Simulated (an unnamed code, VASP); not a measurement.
**One calculation of Cd2SeO, two programs**

```
CELL_PARAMETERS angstrom
3.84148 0.00000 0.00000
0.00000 3.84148 0.00000
0.00000 0.00000 5.26293
ATOMIC_POSITIONS crystal
O 0.00000 0.00000 0.00000
Cd 0.00000 0.00000 0.50000
Cd 0.50000 0.50000 0.00000
Se 0.50000 0.50000 0.50000
```

Alike in both runs: task single point; functional r2SCAN; k mesh 6 × 6 × 4; occupations fermi-dirac, width 0.02 eV; no spin polarisation.

|  | VASP | unnamed code |
| --- | --- | --- |
| version | VASP 6.6.1 | unnamed code |
| potentials or method | VASP PAW PBE potentials, release 64 (O, Cd, Se) | plane waves, PAW |
| plane-wave cutoff (eV) | 520 | 500 |
| valence electrons in the cell | 36 | 62 |

VASP gave:

```
pressure (GPa) : -4.0
```

Which values does the unnamed code return?

Pressure (GPa): -4.6.

VASP's potentials were made for PBE, not for r2SCAN. VASP's potentials hold 36 valence electrons a cell and the unnamed code's 62, so a difference there can come from the potentials and not from the codes.

Cost of the runs:

|  | VASP | unnamed code |
| --- | --- | --- |
| wall time | not given | 6.2 s |
| run on | 1 core | 2 threads |
| processor | Intel Xeon 6975P-C (Granite Rapids) | Arm Neoverse V1 |
| launch command | `mpirun -np 1 vasp_std > vasp.out` | `dft run input.yaml --threads 2 --pin off --max-ram 2764MiB --backend cpu --events-out ev --progress --plain --runs-dir out` |

Each time is that of a single run on a shared host, so it is rough. A run may also have computed things that aren't shown. The unnamed code was a development build.
